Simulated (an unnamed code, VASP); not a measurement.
## One calculation of Bi, two programs

INCAR

```
  ALGO = Normal
  DIPOL = 0.5 0.5 0.500
  EDIFF = 1E-7
  ENCUT = 520
  GGA = CA
  IDIPOL = 3
  ISIF = 2
  ISMEAR = 0
  LASPH = True
  LCHARG = True
  LDIPOL = True
  LELF = True
  LREAL = False
  LVACPOTAV = True
  LVHAR = True
  LWAVE = False
  NBANDS = 22
  NELM = 60
  PREC = Accurate
  SIGMA = 0.02
```

The input KPOINTS:

```
k-points
0
Gamma
  9 9 1
```

Contents of POSCAR:

```
Bi
1.0
    4.0810000000      0.0000000000      0.0000000000
   -2.0405000000      3.5342496729      0.0000000000
    0.0000000000      0.0000000000     28.0000000000
Bi
2
Direct
    0.3333333333      0.6666666667      0.5000000000
    0.6666666667      0.3333333333      0.5000000000
```

Input for the unnamed code:

```yaml
crystal:
  lattice:
    - [4.081, 0.0, 0.0]
    - [-2.0405, 3.5342496729, 0.0]
    - [0.0, 0.0, 28.0]
  atoms:
    - { symbol: Bi, position: [0.3333333333, 0.6666666667, 0.5] }
    - { symbol: Bi, position: [0.6666666667, 0.3333333333, 0.5] }
  periodic: [true, true, false]
basis:
  ecutwfc: 420
kpoints:
  mp_grid: { grid: [9, 9, 1] }
hamiltonian:
  xc: lda
scf:
  occupations: { method: gaussian, width: 0.02 }
output:
  forces: true
  stress: true
  eigenvalues: true
```

Alike in both runs: task single point; functional LDA; k mesh 9 × 9 × 1; occupations gaussian, width 0.02 eV; no spin polarisation.

```csv
,VASP,unnamed code
version,VASP 6.6.1,unnamed code
potentials or method,"VASP PAW LDA potentials, release 64 (Bi_d)","scalar-relativistic, plane waves, PAW"
plane-wave cutoff (eV),520,420
valence electrons in the cell,30,30
```

VASP gave:

| Quantity | Value |
| --- | --- |
| gap on the k mesh at the Fermi level (eV) | none |
| work function, face that differs most (eV) | 3.65 |

**Question.** Which values does the unnamed code return?

**Answer.** gap on the k mesh at the Fermi level (eV): none; work function, face that differs most (eV): 3.62.

LDA's correlation is that of Perdew and Zunger in VASP and of Perdew and Wang (1992) in the unnamed code. A gap of «none» marks a metal or a gap that the smearing closes.

Neither program's run includes spin-orbit coupling.

Time and hardware:

|  | unnamed code | VASP |
| --- | --- | --- |
| wall time | 7.4 s | not given |
| run on | 1 thread | 1 core |
| processor | Arm Neoverse V1 | Intel Xeon Platinum 8488C (Sapphire Rapids) |
| launch command | `dft run input.yaml --threads 1 --pin off --max-ram 3072MiB --backend cpu --events-out ev --progress --plain --runs-dir out` | `mpirun -np 1 vasp_std > vasp.out` |

Each run was timed once on a shared host, so it is rough. A run may also have computed things that aren't shown. The unnamed code was a development build. These times show the scale of the cost.
